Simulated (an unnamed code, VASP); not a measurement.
## Mo: VASP beside the unnamed code

```
Mo
1.0
    -1.49245    1.57100    1.57100
     1.49245   -1.57100    1.57100
     1.49245    1.57100   -1.57100
Mo
1
Direct
  0.00000 0.00000 0.00000
```

Change from the starting cell: strain -0.0500 x Voigt [1, 0, 0, 0, 0, 0], atoms carried along.

Alike in both runs: task single point; functional PBEsol; k mesh 22 × 22 × 22; occupations gaussian, width 0.15 eV; no spin polarisation.

|  | VASP | unnamed code |
| --- | --- | --- |
| version | VASP 6.6.1 | unnamed code |
| potentials or method | VASP PAW PBE potentials, release 64 (Mo_sv) | scalar-relativistic, plane waves, PAW |
| plane-wave cutoff (eV) | 520 | 420 |
| valence electrons in the cell | 14 | 14 |

The unnamed code gave:

- gap on the k mesh at the Fermi level (eV): none
- pressure (GPa): 12.3
- traceless stress, the component that is largest in VASP (GPa): 12.05

Problem. Estimate VASP's values.

Solution. gap on the k mesh at the Fermi level (eV): none; pressure (GPa): 13.0; traceless stress, the component that is largest in VASP (GPa): 12.05.

VASP's potentials were made for PBE, not for PBEsol. A gap of «none» marks a metal or a gap that the smearing closes.

Time and hardware:

|  | VASP | unnamed code |
| --- | --- | --- |
| wall time | not given | 6 s |
| run on | 1 core | 1 thread |
| processor | AMD EPYC 9R45 (Zen 5) | Intel Xeon at 2.7 GHz |
| launch command | `mpirun -np 1 vasp_std > vasp.out` | `dft run input.yaml --threads 1 --pin off --max-ram 2560MiB --backend cpu --events-out ev --progress --plain --runs-dir out` |

Each time is that of a single run on a host shared with other jobs, which can slow it. A run may also have computed things that aren't shown. The unnamed code was a development build.
